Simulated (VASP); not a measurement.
# TiC (I4/mmm) in VASP: notebook

TiC is run at these levels: r2SCAN; tasks: single point.

Program: VASP 6.6.1. These are calculated values, not measurements. Logs are shortened: lines on timing, memory, paths and dates and some standing lists are left out, and cuts for length are marked.

## Step 1: The cell of the first run

Symmetry: I4/mmm, No. 139, tetragonal system. Conventional cell: a = 3.014 Å, b = 3.014 Å, c = 4.328 Å, α = 90.00°, β = 90.00°, γ = 90.00°. Ti (site symmetry 4/mmm) has 6 C at 2.13 to 2.16 Å within 2.8 Å. Within 2.8 Å of C (site symmetry 4/mmm) lie 6 Ti at 2.13 to 2.16 Å.

## Step 2: Single point, r2SCAN (strain -0.015 along x and y, +0.000 along z)

Contents of POSCAR:

```
TiC
1.0
    0.0000000000      2.1315400000      2.1640000000
    2.1315400000      0.0000000000      2.1640000000
    2.1315400000      2.1315400000      0.0000000000
Ti C
1 1
Direct
    0.0000000000      0.0000000000      0.0000000000
    0.5000000000      0.5000000000      0.5000000000
```

Contents of INCAR.step1:

```
SYSTEM = TiC
PREC     = Accurate       ! precision mode
ENCUT    = 520            ! plane-wave cutoff, eV
ISMEAR   = 0              ! smearing method
SIGMA    = 0.15           ! smearing width, eV
LREAL    = .FALSE.        ! projectors in reciprocal space
LASPH    = .TRUE.         ! aspherical terms in the spheres
NELM     = 80             ! most SCF steps
NBANDS   = 15             ! bands
GGA      = PE             ! functional
ALGO     = Normal         ! electronic algorithm
EDIFF    = 1E-4           ! SCF threshold, eV
LWAVE    = .TRUE.         ! write WAVECAR
LCHARG   = .FALSE.        ! write CHGCAR
```

Contents of INCAR.step2:

```
SYSTEM = TiC
PREC     = Accurate       ! precision mode
ENCUT    = 520            ! plane-wave cutoff, eV
EDIFF    = 1E-6           ! SCF threshold, eV
ISMEAR   = 0              ! smearing method
SIGMA    = 0.15           ! smearing width, eV
LREAL    = .FALSE.        ! projectors in reciprocal space
LASPH    = .TRUE.         ! aspherical terms in the spheres
NELM     = 80             ! most SCF steps
ALGO     = Normal         ! electronic algorithm
ISIF     = 2              ! what is computed and relaxed
LWAVE    = .FALSE.        ! write WAVECAR
LCHARG   = .FALSE.        ! write CHGCAR
METAGGA  = R2SCAN         ! meta-GGA
LMIXTAU  = .TRUE.       
NBANDS   = 15             ! bands
ISTART   = 1
```

Contents of KPOINTS:

```
Automatic mesh
0
G
  18 18 18
  0 0 0
```

Potentials or basis: VASP PAW PBE potentials, release 64 (Ti_sv, C).

On the command line:

```console
> cat potpaw_PBE.64/Ti_sv/POTCAR potpaw_PBE.64/C/POTCAR > POTCAR
> cp INCAR.step1 INCAR
> mpirun -np 1 vasp_std > vasp.out
> cp INCAR.step2 INCAR
> mpirun -np 1 vasp_std > vasp.out
```

OUTCAR:

```text
SYSTEM = TiC
   PREC = Accurate
   ENCUT = 520
   EDIFF = 1E-6
   ISMEAR = 0
   LREAL = .FALSE.
   LASPH = .TRUE.
   NELM = 80
   ISIF = 2
   METAGGA = R2SCAN
   ISTART = 1

 ion  position               nearest neighbor table
   1  0.000  0.000  0.000-   2 2.13   2 2.13   2 2.13   2 2.13   2 2.16   2 2.16
   2  0.500  0.500  0.500-   1 2.13   1 2.13   1 2.13   1 2.13   1 2.16   1 2.16

  LATTYP: Found a body centered tetragonal cell.
 ALAT       =     3.0144527767
 C/A-ratio  =     1.4357498095

  Lattice vectors:

 A1 = (  -2.1315400000,   0.0000000000,   2.1640000000)
 A2 = (   2.1315400000,   0.0000000000,   2.1640000000)
 A3 = (   0.0000000000,   2.1315400000,  -2.1640000000)

Analysis of symmetry for initial positions (statically):
=====================================================================
 Subroutine PRICEL returns:
 Original cell was already a primitive cell.

 Routine SETGRP: Setting up the symmetry group for a
 body centered tetragonal supercell.

 Subroutine GETGRP returns: Found 16 space group operations
 (whereof 16 operations were pure point group operations)
 out of a pool of 16 trial point group operations.

The static configuration has the point symmetry D_4h.

Analysis of symmetry for dynamics (positions and initial velocities):
=====================================================================
 Subroutine PRICEL returns:
 Original cell was already a primitive cell.

 Routine SETGRP: Setting up the symmetry group for a
 body centered tetragonal supercell.

 Subroutine GETGRP returns: Found 16 space group operations
 (whereof 16 operations were pure point group operations)
 out of a pool of 16 trial point group operations.

The dynamic configuration has the point symmetry D_4h.

 Subroutine INISYM returns: Found 16 space group operations
 (whereof 16 operations are pure point group operations),
 and found     1 'primitive' translations

----------------------------------------------------------------------------------------

                                     Primitive cell

  volume of cell :      19.6641

  direct lattice vectors                    reciprocal lattice vectors
     0.000000000  2.131540000  2.164000000    -0.234572187  0.234572187  0.231053604
     2.131540000  0.000000000  2.164000000     0.234572187 -0.234572187  0.231053604
     2.131540000  2.131540000  0.000000000     0.234572187  0.234572187 -0.231053604

  length of vectors
     3.037492185  3.037492185  3.014452777     0.404269700  0.404269700  0.404269700

  position of ions in fractional coordinates (direct lattice)
     0.000000000  0.000000000  0.000000000
     0.500000000  0.500000000  0.500000000

  ion indices of the primitive-cell ions
   primitive index   ion index
                 1           1
                 2           2

----------------------------------------------------------------------------------------

 KPOINTS: Automatic mesh

Automatic generation of k-mesh.
 Grid dimensions read from file:
 generate k-points for:   18   18   18

 Generating k-lattice:

  Cartesian coordinates                     Fractional coordinates (reciprocal lattice)
    -0.013031788  0.013031788  0.012836311     0.055555556  0.000000000  0.000000000
     0.013031788 -0.013031788  0.012836311     0.000000000  0.055555556  0.000000000
     0.013031788  0.013031788 -0.012836311     0.000000000  0.000000000  0.055555556

  Length of vectors
     0.022459428  0.022459428  0.022459428

  Shift w.r.t. Gamma in fractional coordinates (k-lattice)
     0.000000000  0.000000000  0.000000000

 Subroutine IBZKPT returns following result:
 ===========================================

 Found    480 irreducible k-points:

 Following reciprocal coordinates:
            Coordinates               Weight
  0.000000  0.000000  0.000000      1.000000
  0.055556  0.000000  0.000000      8.000000
  0.111111  0.000000  0.000000      8.000000
  0.166667  0.000000  0.000000      8.000000
  0.222222  0.000000  0.000000      8.000000
  0.277778  0.000000  0.000000      8.000000
[... 16 lines left out ...]
 -0.277778  0.055556  0.000000      8.000000
 -0.222222  0.055556  0.000000      8.000000
 [... further k-points ...]
   k-points           NKPTS =    480   k-points in BZ     NKDIM =    480   number of bands    NBANDS=     15
   number of dos      NEDOS =    301   number of ions     NIONS =      2
   total plane-waves  NPLWV =  13824
   dimension x,y,z NGX =    24 NGY =   24 NGZ =   24
   dimension x,y,z NGXF=    48 NGYF=   48 NGZF=   48
   ions per type =               1   1
   NGX,Y,Z   is equivalent  to a cutoff of  13.14, 13.14, 13.24 a.u.
   NGXF,Y,Z  is equivalent  to a cutoff of  26.27, 26.27, 26.47 a.u.
 SYSTEM =  TiC
   PREC   = accura    normal or accurate (medium, high low for compatibility)
   ISTART =      1    job   : 0-new  1-cont  2-samecut
   ICHARG =      0    charge: 1-file 2-atom 10-const
   ISPIN  =      1    spin polarized calculation?
[... 33 lines left out ...]
   IVDW    =     0    specifies the selected vdW correction
   LEPSILON=     F    determine dielectric tensor
   LRPA    =     F    only Hartree local field effects (RPA)
 non-spin polarized calculation
 Gauss-broadening in eV      SIGMA  =   0.15
  energy-cutoff  :      520.00
  volume of cell :       19.66
 maximum number of plane-waves:       544
   NGX = 11   NGY = 11   NGZ = 11

 number of electron      16.0000003 magnetization

 Free energy of the ion-electron system (eV)
  ---------------------------------------------------
  ext. energy  EPLUGINS =         0.00000000
  ---------------------------------------------------
  free energy    TOTEN  =       -24.84647078 eV

  energy without entropy =      -24.84356193  energy(sigma->0) =      -24.84501636

 E-fermi :   9.8861     XC(G=0): -13.7790

 val. band max:        9.8690294701   @ k =   0.5000  -0.0000   0.4444
 cond. band min:       9.9057063856   @ k =   0.1111   0.0556   0.0000
 fundamental gap:      0.0366769155
 Fermi energy:         9.8860913550

 k-point     1 :       0.0000    0.0000    0.0000
  band No.  band energies     occupation
      1     -48.9970      2.00000
      2     -23.9690      2.00000
      3     -23.9519      2.00000
      4     -23.9519      2.00000
      5      -3.4830      2.00000
      6      10.6723      0.00000
      7      10.8007      0.00000
      8      10.8007      0.00000
      9      11.5424      0.00000
     10      11.6069      0.00000
     11      11.6082      0.00000
     12      11.6082      0.00000
     13      11.7265      0.00000
     14      21.5825      0.00000
     15      24.8415      0.00000

 k-point     2 :       0.0556    0.0000    0.0000
  band No.  band energies     occupation
      1     -48.9944      2.00000
      2     -23.9799      2.00000
      3     -23.9611      2.00000
      4     -23.9533      2.00000
      5      -3.4081      2.00000
      6      10.2946      0.00012
      7      10.4542      0.00000
      8      10.5408      0.00000
      9      10.9982      0.00000
     10      11.0499      0.00000
     11      11.8728      0.00000
     12      12.5530      0.00000
     13      12.6563      0.00000
     14      21.7178      0.00000
     15      24.8706      0.00000

 k-point     3 :       0.1111    0.0000    0.0000
  band No.  band energies     occupation
      1     -48.9868      2.00000
      2     -24.0290      2.00000
      3     -23.9695      2.00000
      4     -23.9573      2.00000
      5      -3.1874      2.00000
      6       9.4538      1.99995
      7       9.6652      1.96267
      8       9.7347      1.84649
      9      11.0902      0.00000
     10      11.1422      0.00000
     11      12.2498      0.00000
     12      13.5770      0.00000
     13      13.6970      0.00000
     14      22.0595      0.00000
     15      24.8984      0.00000
[... 343 lines left out ...]
 k-point    23 :      -0.2778    0.0556    0.0000
  band No.  band energies     occupation
      1     -48.9391      2.00000
      2     -24.3371      2.00000
      3     -24.0226      2.00000
      4     -23.9739      2.00000
      5      -1.5439      2.00000
      6       6.0355      2.00000
      7       7.3850      2.00000
      8       7.5931      2.00000
      9      12.0536      0.00000
     10      12.3923      0.00000
     11      13.4465      0.00000
     12      16.2499      0.00000
     13      17.5299      0.00000
     14      21.4399      0.00000
     15      25.8385      0.00000

 k-point    24 :      -0.2222    0.0556    0.0000
  band No.  band energies     occupation
      1     -48.9540      2.00000
      2     -24.2399      2.00000
      3     -24.0124      2.00000
      4     -23.9655      2.00000
      5      -2.1210      2.00000
      6       7.0083      2.00000
      7       7.8697      2.00000
      8       8.1328      2.00000
      9      11.6688      0.00000
     10      12.0344      0.00000
     11      13.1229      0.00000
     12      15.3574      0.00000
     13      16.6636      0.00000
     14      22.2331      0.00000
     15      25.1917      0.00000

 [... further k-points ...]

------------------------ aborting loop because EDIFF is reached ----------------------------------------

  FORCE on cell =-STRESS in cart. coord.  units (eV):
  Direction    XX          YY          ZZ          XY          YZ          ZX
  --------------------------------------------------------------------------------------
  -------------------------------------------------------------------------------------
  Total        1.4479397      1.4479397      0.6057011      0.0000000     -0.0000000     -0.0000000
  in kB      117.9741441    117.9741441     49.3508607      0.0000000     -0.0000000     -0.0000000
  external PRESSURE =      95.0997163 kB  Pullay stress =       0.0000000 kB

 VOLUME and BASIS-vectors are now :
 -----------------------------------------------------------------------------
  energy-cutoff  :      520.00
  volume of cell :       19.66
      direct lattice vectors                 reciprocal lattice vectors
     0.000000000  2.131540000  2.164000000    -0.234572187  0.234572187  0.231053604
     2.131540000  0.000000000  2.164000000     0.234572187 -0.234572187  0.231053604
     2.131540000  2.131540000  0.000000000     0.234572187  0.234572187 -0.231053604

 POSITION                                       TOTAL-FORCE (eV/Angst)
 -----------------------------------------------------------------------------------
      0.00000      0.00000      0.00000         0.000000      0.000000     -0.000000
      2.13154      2.13154      2.16400         0.000000      0.000000      0.000000
 -----------------------------------------------------------------------------------
    total drift:                                0.000000     -0.000000     -0.000000

  FREE ENERGIE OF THE ION-ELECTRON SYSTEM (eV)
  ---------------------------------------------------
  free  energy   TOTEN  =       -24.8464707839 eV

  energy  without entropy=      -24.8435619333  energy(sigma->0) =      -24.84501636
```

Run time: 3.2 min. Hardware: 1 thread of Intel Xeon 6975P-C (Granite Rapids), shared host; peak memory 0.26 GiB.

What came out:

```yaml
Free_energy: -24.8465 eV
Pressure: 9.5 GPa
Band_gap_on_the_k_mesh: zero (bands 8 and 9 overlap by 1.44 eV)
```

Levels at points of the mesh, in eV from the Fermi level:
```csv
k point,band 4,band 5,band 6,band 7,band 8,band 9,band 10,band 11,band 12,band 13
"(0.00, 0.00, 0.00)",-33.84,-13.37,0.79,0.91,0.91,1.66,1.72,1.72,1.72,1.84
"(0.50, 0.00, 0.00)",-33.88,-9.70,-6.25,-3.26,-3.24,3.24,3.30,4.57,8.72,8.86
"(0.50, 0.50, 0.00)",-34.02,-11.10,-3.83,-1.61,-0.04,-0.04,2.85,3.93,3.93,6.18
"(0.50, 0.00, 0.50)",-34.04,-11.07,-3.66,-1.63,-0.17,-0.16,2.85,3.89,3.99,6.33
```

Caveat: the cell differs from its parent crystal (strain -0.015 along x and y, +0.000 along z); the stress differs along the axes, from 5 to 12 GPa; the PAW data sets were made with another functional, which shifts forces and pressure a little.

## Step 3: Single point, r2SCAN (strain -0.015 along x and y, +0.015 along z)

Contents of POSCAR:

```
TiC
1.0
    0.0000000000      2.1315400000      2.1964600000
    2.1315400000      0.0000000000      2.1964600000
    2.1315400000      2.1315400000      0.0000000000
Ti C
1 1
Direct
    0.0000000000      0.0000000000      0.0000000000
    0.5000000000      0.5000000000      0.5000000000
```

Contents of INCAR.step1:

```
SYSTEM = TiC
ALGO     = Normal         ! electronic algorithm
EDIFF    = 1E-4           ! SCF threshold, eV
ENCUT    = 520            ! plane-wave cutoff, eV
GGA      = PE             ! functional
ISMEAR   = 0              ! smearing method
LASPH    = .True.         ! aspherical terms in the spheres
LCHARG   = .False.        ! write CHGCAR
LREAL    = .False.        ! projectors in reciprocal space
LWAVE    = .True.         ! write WAVECAR
NBANDS   = 15             ! bands
NELM     = 100            ! most SCF steps
PREC     = Accurate       ! precision mode
SIGMA    = 0.15           ! smearing width, eV
```

Contents of INCAR.step2:

```
SYSTEM = TiC
ALGO     = Normal         ! electronic algorithm
EDIFF    = 1E-6           ! SCF threshold, eV
ENCUT    = 520            ! plane-wave cutoff, eV
ISIF     = 2              ! what is computed and relaxed
ISMEAR   = 0              ! smearing method
ISTART   = 1            
LASPH    = .True.         ! aspherical terms in the spheres
LCHARG   = .False.        ! write CHGCAR
LMIXTAU  = .True.       
LREAL    = .False.        ! projectors in reciprocal space
LWAVE    = .False.        ! write WAVECAR
METAGGA  = R2SCAN         ! meta-GGA
NBANDS   = 15             ! bands
NELM     = 100            ! most SCF steps
PREC     = Accurate       ! precision mode
SIGMA    = 0.15           ! smearing width, eV
```

Contents of KPOINTS:

```
k-points
0
Gamma
  18 18 18
  0 0 0
```

Potentials or basis: VASP PAW PBE potentials, release 64 (Ti_sv, C).

On the command line:

```console
> cat potpaw_PBE.64/Ti_sv/POTCAR potpaw_PBE.64/C/POTCAR > POTCAR
> cp INCAR.step1 INCAR
> mpirun -np 1 vasp_std > vasp.out
> cp INCAR.step2 INCAR
> mpirun -np 1 vasp_std > vasp.out
```

Run time: 3.4 min. Hardware: 1 thread of Intel Xeon 6975P-C (Granite Rapids), shared host; peak memory 0.27 GiB.

The run converged. Its results:

```yaml
Free_energy: -24.8486 eV
Pressure: 5.6 GPa
Band_gap_on_the_k_mesh: zero (bands 8 and 9 overlap by 1.53 eV)
```

Stress tensor (GPa, compression positive):
```
 9.72  0.00  0.00
 0.00  9.72  0.00
 0.00  0.00 -2.75
```

Levels at points of the mesh, in eV from the Fermi level:
| k point | band 6 | band 7 | band 8 | band 9 | band 10 | band 11 |
| --- | --- | --- | --- | --- | --- | --- |
| (0.00, 0.00, 0.00) | 0.70 | 0.95 | 0.95 | 1.60 | 1.62 | 1.72 |
| (0.50, 0.00, 0.00) | -6.18 | -3.23 | -3.18 | 3.15 | 3.27 | 4.49 |
| (0.50, 0.50, 0.00) | -3.93 | -1.55 | 0.02 | 0.02 | 2.78 | 3.84 |
| (0.50, 0.00, 0.50) | -3.59 | -1.59 | -0.22 | -0.21 | 2.79 | 3.76 |

Caveat: the cell differs from its parent crystal (strain -0.015 along x and y, +0.015 along z); the stress differs along the axes, from -3 to 10 GPa; the PAW data sets were made with another functional, which shifts forces and pressure a little.

## Step 4: Single point, r2SCAN (strain +0.000 along x and y, -0.015 along z)

Contents of POSCAR:

```
TiC
1.0
    0.0000000000      2.1640000000      2.1315400000
    2.1640000000      0.0000000000      2.1315400000
    2.1640000000      2.1640000000      0.0000000000
Ti C
1 1
Direct
    0.0000000000      0.0000000000      0.0000000000
    0.5000000000      0.5000000000      0.5000000000
```

Contents of INCAR.step1:

```
SYSTEM = TiC
PREC = Accurate
ENCUT = 520
ISMEAR = 0
SIGMA = 0.15
LREAL = .FALSE.
LASPH = .TRUE.
NELM = 80
NBANDS = 15
GGA = PE
ALGO = Normal
EDIFF = 1E-4
LWAVE = .TRUE.
LCHARG = .FALSE.
```

Contents of INCAR.step2:

```
SYSTEM = TiC
PREC = Accurate
ENCUT = 520
EDIFF = 1E-6
ISMEAR = 0
SIGMA = 0.15
LREAL = .FALSE.
LASPH = .TRUE.
NELM = 80
ALGO = Normal
ISIF = 2
LWAVE = .FALSE.
LCHARG = .FALSE.
METAGGA = R2SCAN
LMIXTAU = .TRUE.
NBANDS = 15
ISTART = 1
```

Contents of KPOINTS:

```
Automatic mesh
0
G
  18 18 18
  0 0 0
```

On the command line:

```console
> cat potpaw_PBE.64/Ti_sv/POTCAR potpaw_PBE.64/C/POTCAR > POTCAR
> cp INCAR.step1 INCAR
> mpirun -np 1 vasp_std > vasp.out
> cp INCAR.step2 INCAR
> mpirun -np 1 vasp_std > vasp.out
```

Run time: 3.4 min. Hardware: 1 thread of Intel Xeon 6975P-C (Granite Rapids), shared host; peak memory 0.26 GiB.

It converged, with:

```yaml
Free_energy: -24.8603 eV
Pressure: 5.2 GPa
Band_gap_on_the_k_mesh: zero (bands 8 and 9 overlap by 1.53 eV)
```

Stress tensor (GPa, compression positive):
```
2.91 0.00 0.00
0.00 2.91 0.00
0.00 0.00 9.64
```

Levels at points of the mesh, in eV from the Fermi level:
```
           k point  band 5  band 6  band 7  band 8  band 9  band 10  band 11  band 12
(0.00, 0.00, 0.00)  -13.30    0.82    0.82    0.95    1.66     1.66     1.69     1.72
(0.50, 0.00, 0.00)   -9.70   -6.18   -3.21   -3.19    3.17     3.24     4.48     8.57
(0.50, 0.50, 0.00)  -11.00   -3.59   -1.59   -0.22   -0.22     2.80     3.86     3.86
(0.50, 0.00, 0.50)  -11.03   -3.76   -1.57   -0.10   -0.09     2.79     3.80     3.90
```

Caveat: the cell differs from its parent crystal (strain +0.000 along x and y, -0.015 along z); the stress differs along the axes, from 3 to 10 GPa; the PAW data sets were made with another functional, which shifts forces and pressure a little.

## Step 5: The runs side by side

```csv
cell,gap on the mesh (eV),pressure (GPa)
"a = 3.037, b = 3.037, c = 3.014 Å, angles 60.3, 60.3, 59.5°, 2 atoms",none,9.5
"a = 3.061, b = 3.061, c = 3.014 Å, angles 60.5, 60.5, 59.0°, 2 atoms",none,5.6
"a = 3.037, b = 3.037, c = 3.060 Å, angles 59.8, 59.8, 60.5°, 2 atoms",none,5.2
```

Alike in all rows: task single point; level r2SCAN; potentials or basis VASP PAW PBE potentials, release 64 (Ti_sv, C); no spin polarisation; k mesh 18 × 18 × 18; cutoff (eV) 520; smearing gaussian 0.15 eV.

Caveats: the PAW data sets were made with another functional, which shifts forces and pressure a little; the stress differs along the axes, from 5 to 12 GPa (at least some runs); the stress differs along the axes, from -3 to 10 GPa (at least some runs); the stress differs along the axes, from 3 to 10 GPa (at least some runs).

Total energies depend on the potentials used, so only differences within one code and one set of settings carry meaning.

The gap in the log of VASP goes by the Fermi energy; the results here count the filled bands.